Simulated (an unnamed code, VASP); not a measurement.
# Ga: VASP beside the unnamed code

INCAR

```
PREC = Accurate
ENCUT = 520
EDIFF = 1E-8
ISMEAR = -1
SIGMA = 0.08
LREAL = False
LASPH = True
NELM = 80
ALGO = Normal
ISIF = 2
LWAVE = False
LCHARG = False
GGA = CA
LEFG = True
NBANDS = 20
```

KPOINTS

```
regular mesh
0
Gamma
  12 12 10
```

POSCAR

```
Ga
1.0
    1.5109750000     -4.0867500000      0.0392250000
    1.3890250000      4.0432500000     -0.0827250000
   -0.0475500000     -0.0475500000      3.1700000000
Ga
2
Direct
    0.8670000000      0.1330000000      0.2500000000
    0.1330000000      0.8670000000      0.7500000000
```

Input for the unnamed code:

```yaml
crystal:
  lattice:
    - [1.510975, -4.08675, 0.039225]
    - [1.389025, 4.04325, -0.082725]
    - [-0.04755, -0.04755, 3.17]
  atoms:
    - { symbol: Ga, position: [0.867, 0.133, 0.25] }
    - { symbol: Ga, position: [0.133, 0.867, 0.75] }
kpoints:
  mp_grid: { grid: [12, 12, 10] }
scf:
  occupations: { method: fermi_dirac, width: 0.08 }
hamiltonian:
  xc: lda
  pseudopotentials: { kind: all_electron, datasets: crystal }
output:
  forces: true
  stress: true
  eigenvalues: true
  efg: { contact_densities: true }
```

Change from the starting cell: equal xy, yz and zx shear strains of -3 %, crystal datasets.

Alike in both runs: task electric field gradients; functional LDA; k mesh 12 × 12 × 10; occupations fermi-dirac, width 0.08 eV; no spin polarisation.

```csv
,VASP,unnamed code
version,VASP 6.6.1,unnamed code
potentials or method,"VASP PAW LDA potentials, release 64 (Ga_d), cutoff 520 eV","all-electron PAW with datasets made for the crystal, scalar-relativistic"
```

The unnamed code gave:

- pressure (GPa): -3.7
- traceless stress, the component that is largest in VASP (GPa): -1.97
- rms of the force components (eV/Å): 0.104
- size of Vzz on the site where it differs most (V/Å²): 29.2

Q: Which values does VASP return?

A: Pressure (GPa): -3.7; traceless stress, the component that is largest in VASP (GPa): -1.98; rms of the force components (eV/Å): 0.106; size of Vzz on the site where it differs most (V/Å²): 28.5.

LDA's correlation is that of Perdew and Zunger in VASP and of Perdew and Wang (1992) in the unnamed code. Atom by atom the forces differ by 0.002 eV/Å (rms over components). The unnamed code ran all-electron here, and VASP with PAW potentials.

How long it took:

- unnamed code: 95 s of wall time on 1 thread of an Arm Neoverse V1, started by `dft run input.yaml --threads 1 --pin off --max-ram 3072MiB --backend cpu --events-out ev --progress --plain --runs-dir out`.

Each time is that of a single run on a shared host, so it is rough. A run may also have computed things that aren't shown. The unnamed code was a development build.
